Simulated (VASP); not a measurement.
# Zn4O7 (a cell with a defect) in VASP: further runs

Runs on Zn4O7 (a cell with a defect). Level: PBE. Tasks: single point.

All numbers are computed with VASP 6.6.1; they aren't measurements. Logs are shortened: lines on timing, memory, paths and dates and some standing lists are left out, and cuts for length are marked.

**1. The cell of the first run**

The cell holds a defect, 11 atoms: a = 4.949 Å, b = 4.949 Å, c = 4.949 Å, α = 90.00°, β = 90.00°, γ = 90.00°.

**2. Single point, PBE**

Input file INCAR:

```
  ALGO = Normal
  EDIFF = 1E-6
  ENCUT = 520
  GGA = PE
  GGA_COMPAT = F
  ISIF = 2
  ISMEAR = 0
  LASPH = T
  LCHARG = F
  LREAL = F
  LWAVE = F
  NBANDS = 56
  NELM = 120
  PREC = Accurate
  SIGMA = 0.05
```

Input file KPOINTS:

```
k-points
0
Gamma
  4 4 4
```

Input file POSCAR:

```
Zn4O7
1.0
    4.9489338490      0.0000000000      0.0000000000
    0.0000000000      4.9489338490      0.0000000000
    0.0000000000      0.0000000000      4.9489338490
Zn O
4 7
Direct
    0.0000000000      0.5000000000      0.5000000000
    0.5000000000      0.5000000000      0.0000000000
    0.5000000000      0.0000000000      0.5000000000
    0.0000000000      0.0000000000      0.0000000000
    0.0871646303      0.9128353697      0.4128353697
    0.9128353697      0.4128353697      0.0871646303
    0.5871646303      0.5871646303      0.5871646303
    0.4128353697      0.4128353697      0.4128353697
    0.0871646303      0.5871646303      0.9128353697
    0.9128353697      0.0871646303      0.5871646303
    0.4817131879      0.9254831212      0.0745168788
```

Potentials or basis: VASP PAW PBE potentials, release 64 (Zn, O).

Command:

```console
cat potpaw_PBE.64/Zn/POTCAR potpaw_PBE.64/O/POTCAR > POTCAR
mpirun -np 1 vasp_std > vasp.out
```

OUTCAR:

```text
EDIFF = 1E-6
   ENCUT = 520
   GGA = PE
   ISIF = 2
   ISMEAR = 0
   LASPH = T
   LREAL = F
   NELM = 120
   PREC = Accurate

 ion  position               nearest neighbor table
   1  0.000  0.500  0.500-   5 2.13   6 2.13   7 2.13   8 2.13   9 2.13  10 2.13
   2  0.500  0.500  0.000-   6 2.13   7 2.13   8 2.13   9 2.13  11 2.14
   3  0.500  0.000  0.500-   5 2.13   7 2.13   8 2.13  10 2.13  11 2.14
   4  0.000  0.000  0.000-   5 2.13   6 2.13   9 2.13  10 2.13  11 2.44
   5  0.087  0.913  0.413-  10 1.49   3 2.13   4 2.13   1 2.13
   6  0.913  0.413  0.087-   9 1.49   2 2.13   4 2.13   1 2.13
   7  0.587  0.587  0.587-   8 1.49   2 2.13   3 2.13   1 2.13
   8  0.413  0.413  0.413-   7 1.49   2 2.13   3 2.13   1 2.13
   9  0.087  0.587  0.913-   6 1.49   2 2.13   4 2.13   1 2.13
  10  0.913  0.087  0.587-   5 1.49   3 2.13   4 2.13   1 2.13
  11  0.482  0.925  0.075-   3 2.14   2 2.14   4 2.44

  LATTYP: Found a simple cubic cell.
 ALAT       =     4.9489338490

  Lattice vectors:

 A1 = (   4.9489338490,   0.0000000000,   0.0000000000)
 A2 = (   0.0000000000,   4.9489338490,   0.0000000000)
 A3 = (   0.0000000000,   0.0000000000,   4.9489338490)

Analysis of symmetry for initial positions (statically):
=====================================================================
 Subroutine PRICEL returns:
 Original cell was already a primitive cell.

 Routine SETGRP: Setting up the symmetry group for a
 simple cubic supercell.

 Subroutine GETGRP returns: Found  1 space group operations
 (whereof  1 operations were pure point group operations)
 out of a pool of 48 trial point group operations.

The static configuration has the point symmetry C_1 .

Analysis of symmetry for dynamics (positions and initial velocities):
=====================================================================
 Subroutine PRICEL returns:
 Original cell was already a primitive cell.

 Routine SETGRP: Setting up the symmetry group for a
 simple cubic supercell.

 Subroutine GETGRP returns: Found  1 space group operations
 (whereof  1 operations were pure point group operations)
 out of a pool of 48 trial point group operations.

The dynamic configuration has the point symmetry C_1 .

 Subroutine INISYM returns: Found  1 space group operations
 (whereof  1 operations are pure point group operations),
 and found     1 'primitive' translations

----------------------------------------------------------------------------------------

                                     Primitive cell

  volume of cell :     121.2090

  direct lattice vectors                    reciprocal lattice vectors
     4.948933849  0.000000000  0.000000000     0.202063723  0.000000000  0.000000000
     0.000000000  4.948933849  0.000000000     0.000000000  0.202063723  0.000000000
     0.000000000  0.000000000  4.948933849     0.000000000  0.000000000  0.202063723

  length of vectors
     4.948933849  4.948933849  4.948933849     0.202063723  0.202063723  0.202063723

  position of ions in fractional coordinates (direct lattice)
     0.000000000  0.500000000  0.500000000
     0.500000000  0.500000000  0.000000000
     0.500000000  0.000000000  0.500000000
     0.000000000  0.000000000  0.000000000
     0.087164630  0.912835370  0.412835370
     0.912835370  0.412835370  0.087164630
     0.587164630  0.587164630  0.587164630
     0.412835370  0.412835370  0.412835370
     0.087164630  0.587164630  0.912835370
     0.912835370  0.087164630  0.587164630
     0.481713188  0.925483121  0.074516879

  ion indices of the primitive-cell ions
   primitive index   ion index
                 1           1
                 2           2
                 3           3
                 4           4
                 5           5
                 6           6
                 7           7
                 8           8
                 9           9
                10          10
                11          11

----------------------------------------------------------------------------------------

 KPOINTS: k-points

Automatic generation of k-mesh.
 Grid dimensions read from file:
 generate k-points for:    4    4    4

 Generating k-lattice:

  Cartesian coordinates                     Fractional coordinates (reciprocal lattice)
     0.050515931  0.000000000  0.000000000     0.250000000  0.000000000  0.000000000
     0.000000000  0.050515931  0.000000000     0.000000000  0.250000000  0.000000000
     0.000000000  0.000000000  0.050515931     0.000000000  0.000000000  0.250000000

  Length of vectors
     0.050515931  0.050515931  0.050515931

  Shift w.r.t. Gamma in fractional coordinates (k-lattice)
     0.000000000  0.000000000  0.000000000

 Subroutine IBZKPT returns following result:
 ===========================================

 Found     36 irreducible k-points:

 Following reciprocal coordinates:
            Coordinates               Weight
  0.000000  0.000000  0.000000      1.000000
  0.250000  0.000000  0.000000      2.000000
  0.000000  0.250000  0.000000      2.000000
  0.000000  0.000000  0.250000      2.000000
  0.500000  0.000000  0.000000      1.000000
  0.000000  0.500000  0.000000      1.000000
[... 16 lines left out ...]
  0.250000  0.250000  0.250000      2.000000
 -0.250000  0.250000  0.250000      2.000000
 [... further k-points ...]
   k-points           NKPTS =     36   k-points in BZ     NKDIM =     36   number of bands    NBANDS=     56
   number of dos      NEDOS =    301   number of ions     NIONS =     11
   total plane-waves  NPLWV =  64000
   dimension x,y,z NGX =    40 NGY =   40 NGZ =   40
   dimension x,y,z NGXF=    80 NGYF=   80 NGZF=   80
   ions per type =               4   7
   NGX,Y,Z   is equivalent  to a cutoff of  13.44, 13.44, 13.44 a.u.
   NGXF,Y,Z  is equivalent  to a cutoff of  26.87, 26.87, 26.87 a.u.
 SYSTEM =  unknown system
   PREC   = accura    normal or accurate (medium, high low for compatibility)
   ISTART =      0    job   : 0-new  1-cont  2-samecut
   ICHARG =      2    charge: 1-file 2-atom 10-const
   ISPIN  =      1    spin polarized calculation?
   LNONCOLLINEAR =      F non collinear calculations
   LSORBIT =      F    spin-orbit coupling
   LASPH  =      T    aspherical Exc in radial PAW
   ENCUT  =  520.0 eV  38.22 Ry    6.18 a.u.   9.20  9.20  9.20*2*pi/ulx,y,z
   NELM   =    120;   NELMIN=  2; NELMDL= -5     # of ELM steps
   EDIFF  = 0.1E-05   stopping-criterion for ELM
   LREAL  =      F    real-space projection
   EDIFFG = 0.1E-04   stopping-criterion for IOM
   NSW    =      0    number of steps for IOM
   IBRION =     -1    ionic relax: 0-MD 1-quasi-New 2-CG
   NFREE  =      0    steps in history (QN), initial steepest desc. (CG)
   ISIF   =      2    stress and relaxation
   ISYM   =      2    0-nonsym 1-usesym 2-fastsym
   POTIM  = 0.5000    time-step for ionic-motion
   TEBEG  =    0.0;   TEEND  =   0.0 temperature during run
   PSTRESS=    0.0 pullay stress
   NELECT =      90.0000    total number of electrons
   NUPDOWN=      -1.0000    fix difference up-down
   EMIN   =  10.00;   EMAX   =-10.00  energy-range for DOS
   EFERMI =   0.00;   METHOD = LEGACY
   ISMEAR =     0;   SIGMA  =   0.05  broadening in eV -4-tet -1-fermi 0-gaus
   EFERMI_NEDOS =   21; number of points for ismear=-14 and -15
   IALGO  =     38    algorithm
   IMIX   =      4    mixing-type and parameters
     AMIX     =   0.40;   BMIX     =  1.00
     AMIX_MAG =   1.60;   BMIX_MAG =  1.00
  volume/ion in A,a.u.               =      11.02        74.36
  Fermi-wavevector in a.u.,A,eV,Ry     =   1.482441  2.801407 29.900580  2.197631
  Thomas-Fermi vector in A             =   2.596226
   LORBIT       =      0    0 simple, 1 ext, 2 COOP (PROOUT), +10 PAW based schemes
   GGA     = PE    functional components
   LHFCALC =     F    Hartree Fock is set to
   AEXX    =    0.0000 exact exchange contribution
   IVDW    =     0    specifies the selected vdW correction
   LEPSILON=     F    determine dielectric tensor
   LRPA    =     F    only Hartree local field effects (RPA)
 non-spin polarized calculation
 Gauss-broadening in eV      SIGMA  =   0.05
  energy-cutoff  :      520.00
  volume of cell :      121.21
 maximum number of plane-waves:      3294
 NGX is ok and might be reduce to    40
   NGX = 19   NGY = 19   NGZ = 19

 number of electron      89.9999989 magnetization

 Free energy of the ion-electron system (eV)
  ---------------------------------------------------
  ext. energy  EPLUGINS =         0.00000000
  ---------------------------------------------------
  free energy    TOTEN  =       -46.74940648 eV

  energy without entropy =      -46.74940648  energy(sigma->0) =      -46.74940648

 E-fermi :   2.2046     XC(G=0): -11.0172

 val. band max:        1.9651471394   @ k =   0.0000   0.0000   0.5000
 cond. band min:       3.4726196997   @ k =   0.0000   0.0000   0.0000
 fundamental gap:      1.5074725603
 Fermi energy:         2.2045637697

 k-point     1 :       0.0000    0.0000    0.0000
  band No.  band energies     occupation
      1     -20.0406      2.00000
      2     -19.5275      2.00000
      3     -19.5003      2.00000
      4     -14.0012      2.00000
      5     -13.8550      2.00000
      6     -13.6598      2.00000
[... 48 lines left out ...]
     55      11.6325      0.00000
     56      12.6669      0.00000

 k-point     2 :       0.2500    0.0000    0.0000
  band No.  band energies     occupation
      1     -19.9681      2.00000
      2     -19.5650      2.00000
      3     -19.5084      2.00000
      4     -14.0913      2.00000
      5     -13.8457      2.00000
      6     -13.6761      2.00000
[... 48 lines left out ...]
     55      11.4409      0.00000
     56      11.9769      0.00000

 k-point     3 :       0.0000    0.2500    0.0000
  band No.  band energies     occupation
      1     -19.9675      2.00000
      2     -19.5691      2.00000
      3     -19.5049      2.00000
      4     -14.0686      2.00000
      5     -13.8594      2.00000
      6     -13.6810      2.00000
[... 1172 lines left out ...]
 k-point    23 :       0.2500    0.2500    0.2500
  band No.  band energies     occupation
      1     -19.8395      2.00000
      2     -19.5822      2.00000
      3     -19.5545      2.00000
      4     -14.1493      2.00000
      5     -13.9066      2.00000
      6     -13.8013      2.00000
[... 48 lines left out ...]
     55      10.8799      0.00000
     56      11.3466      0.00000

 k-point    24 :      -0.2500    0.2500    0.2500
  band No.  band energies     occupation
      1     -19.8394      2.00000
      2     -19.5806      2.00000
      3     -19.5563      2.00000
      4     -14.1405      2.00000
      5     -13.9252      2.00000
      6     -13.7945      2.00000
[... 48 lines left out ...]
     55      10.8987      0.00000
     56      11.3159      0.00000

 [... further k-points ...]

------------------------ aborting loop because EDIFF is reached ----------------------------------------

  FORCE on cell =-STRESS in cart. coord.  units (eV):
  Direction    XX          YY          ZZ          XY          YZ          ZX
  --------------------------------------------------------------------------------------
  -------------------------------------------------------------------------------------
  Total       -3.0967446     -3.1789627     -2.9925148      2.1826956      1.6999855     -2.4464099
  in kB      -40.9337028    -42.0204851    -39.5559610     28.8515270     22.4709200    -32.3373824
  external PRESSURE =     -40.8367163 kB  Pullay stress =       0.0000000 kB

 VOLUME and BASIS-vectors are now :
 -----------------------------------------------------------------------------
  energy-cutoff  :      520.00
  volume of cell :      121.21
      direct lattice vectors                 reciprocal lattice vectors
     4.948933849  0.000000000  0.000000000     0.202063723  0.000000000  0.000000000
     0.000000000  4.948933849  0.000000000     0.000000000  0.202063723  0.000000000
     0.000000000  0.000000000  4.948933849     0.000000000  0.000000000  0.202063723

 POSITION                                       TOTAL-FORCE (eV/Angst)
 -----------------------------------------------------------------------------------
      0.00000      2.47447      2.47447         0.007169      0.106468     -0.041137
      2.47447      2.47447      0.00000         0.061004      1.126981      0.403304
      2.47447      0.00000      2.47447         0.075498     -0.380413     -1.099674
      0.00000      0.00000      0.00000         0.132226     -0.323315      0.327540
      0.43137      4.51756      2.04309        -0.189905      0.039603      0.057005
      4.51756      2.04309      0.43137        -0.406470     -0.500952     -0.053841
      2.90584      2.90584      2.90584         0.020724      0.060083      0.322078
      2.04309      2.04309      2.04309        -0.061851     -0.554651      0.138800
      0.43137      2.90584      4.51756        -0.032509     -0.272347     -0.226772
      4.51756      0.43137      2.90584        -0.426359      0.123868      0.782290
      2.38397      4.58015      0.36878         0.820474      0.574674     -0.609594
 -----------------------------------------------------------------------------------
    total drift:                                0.000186      0.000042     -0.000385

  FREE ENERGIE OF THE ION-ELECTRON SYSTEM (eV)
  ---------------------------------------------------
  free  energy   TOTEN  =       -46.7494064817 eV

  energy  without entropy=      -46.7494064817  energy(sigma->0) =      -46.74940648
```

Run time: 8.7 min. Hardware: 1 thread of Oxide Virtual Turin-like, shared host; peak memory 0.3 GiB.

Results:

```yaml
Free_energy: -46.7494 eV
Pressure: -4.1 GPa
Largest_force: 1.199 eV/Å
Band_gap_on_the_k_mesh: 1.51 eV
```

Forces on the atoms (eV/Å):
```
Zn   0.007  0.106 -0.041
Zn   0.061  1.127  0.403
Zn   0.075 -0.380 -1.100
Zn   0.132 -0.323  0.328
O   -0.190  0.040  0.057
O   -0.406 -0.501 -0.054
O    0.021  0.060  0.322
O   -0.062 -0.555  0.139
O   -0.033 -0.272 -0.227
O   -0.426  0.124  0.782
O    0.820  0.575 -0.610
```

Levels at points of the mesh, in eV from the valence-band top:
| k point | band 43 | band 44 | band 45 | band 46 | band 47 | band 48 |
| --- | --- | --- | --- | --- | --- | --- |
| (0.00, 0.00, 0.00) | -0.28 | -0.06 | -0.02 | 1.51 | 3.31 | 3.42 |
| (0.50, 0.00, 0.00) | -0.83 | -0.37 | -0.01 | 2.02 | 2.78 | 3.36 |
| (0.00, 0.50, 0.00) | -0.97 | -0.38 | -0.04 | 2.06 | 2.94 | 3.27 |
| (0.00, 0.00, 0.50) | -0.93 | -0.39 | 0.00 | 2.02 | 2.82 | 3.30 |
| (0.50, 0.50, 0.00) | -1.08 | -0.48 | -0.43 | 2.69 | 2.74 | 3.14 |
| (0.00, 0.50, 0.50) | -1.05 | -0.53 | -0.33 | 2.67 | 2.87 | 3.04 |
| (0.50, 0.00, 0.50) | -1.09 | -0.55 | -0.38 | 2.70 | 2.94 | 3.09 |
| (0.50, 0.50, 0.50) | -0.85 | -0.79 | -0.69 | 3.37 | 3.48 | 3.52 |

Caveat: the cell differs from its parent crystal (atoms taken out, atom 11 moved 0.250 of the way to it and -0.375 Å across, host rigid).

**3. Single point, PBE**

Input file INCAR:

```
PREC = Accurate ; ENCUT = 520
EDIFF = 1E-6 ; ISMEAR = 0
SIGMA = 0.05 ; LREAL = False
LASPH = True ; NELM = 120
ALGO = Normal ; ISIF = 2
LWAVE = False ; LCHARG = False
GGA = PE ; NBANDS = 56
GGA_COMPAT = False
```

Input file KPOINTS:

```
Automatic mesh
0
Gamma
  4 4 4
```

POSCAR, as its differences from that of step 2:

```diff
@@ -18,2 +18,2 @@
     0.9128353697      0.0871646303      0.5871646303
-    0.4817131879      0.9254831212      0.0745168788
+    0.6284107151      0.9334584121      0.0665415879
```

Potentials or basis: VASP PAW PBE potentials, release 64 (Zn, O).

Command:

```console
cat potpaw_PBE.64/Zn/POTCAR potpaw_PBE.64/O/POTCAR > POTCAR
mpirun -np 1 vasp_std > vasp.out
```

Wall time 8.5 min (1 thread of Oxide Virtual Turin-like, shared host); peak memory 0.31 GiB.

The run converged. Its results:

| Item | Value |
| --- | --- |
| Free energy | -46.6091 eV |
| Pressure | -2.6 GPa |
| Largest force | 2.604 eV/Å |
| Band gap on the k mesh | 1.34 eV |

Forces in eV/Å, atoms in the order of the input:
```
Zn  -0.137  0.075 -0.110
Zn   0.640  1.209  0.367
Zn   0.631 -0.393 -1.218
Zn  -0.362 -0.172  0.168
O    0.765  0.053  0.094
O    0.190 -0.198 -0.052
O   -0.132  0.047  0.375
O   -0.158 -0.463 -0.058
O    0.871 -0.037 -0.162
O    0.259  0.196  0.299
O   -2.568 -0.318  0.296
```

Stress tensor (GPa, compression positive):
```
-0.79  1.60 -1.55
 1.60 -3.50  1.35
-1.55  1.35 -3.65
```

Levels at points of the mesh, in eV from the valence-band top:
| k point | band 42 | band 43 | band 44 | band 45 | band 46 | band 47 | band 48 | band 49 |
| --- | --- | --- | --- | --- | --- | --- | --- | --- |
| (0.00, 0.00, 0.00) | -0.73 | -0.26 | -0.10 | -0.03 | 1.34 | 3.18 | 3.26 | 3.46 |
| (0.50, 0.00, 0.00) | -1.01 | -0.89 | -0.35 | 0.00 | 1.94 | 2.66 | 3.28 | 4.02 |
| (0.00, 0.50, 0.00) | -1.04 | -0.70 | -0.53 | -0.05 | 1.90 | 2.69 | 3.33 | 3.90 |
| (0.00, 0.00, 0.50) | -0.95 | -0.80 | -0.49 | -0.07 | 1.92 | 2.74 | 3.31 | 3.90 |
| (0.50, 0.50, 0.00) | -1.29 | -0.87 | -0.66 | -0.44 | 2.44 | 2.87 | 3.04 | 3.77 |
| (0.00, 0.50, 0.50) | -1.35 | -0.98 | -0.65 | -0.54 | 2.48 | 2.79 | 3.01 | 3.89 |
| (0.50, 0.00, 0.50) | -1.29 | -0.90 | -0.55 | -0.46 | 2.44 | 2.78 | 3.00 | 3.86 |
| (0.50, 0.50, 0.50) | -1.87 | -0.96 | -0.87 | -0.55 | 2.99 | 3.24 | 3.39 | 3.56 |

Caveat: the cell differs from its parent crystal (atoms taken out, atom 11 moved 0.000 of the way to it and +0.250 Å across, host rigid).
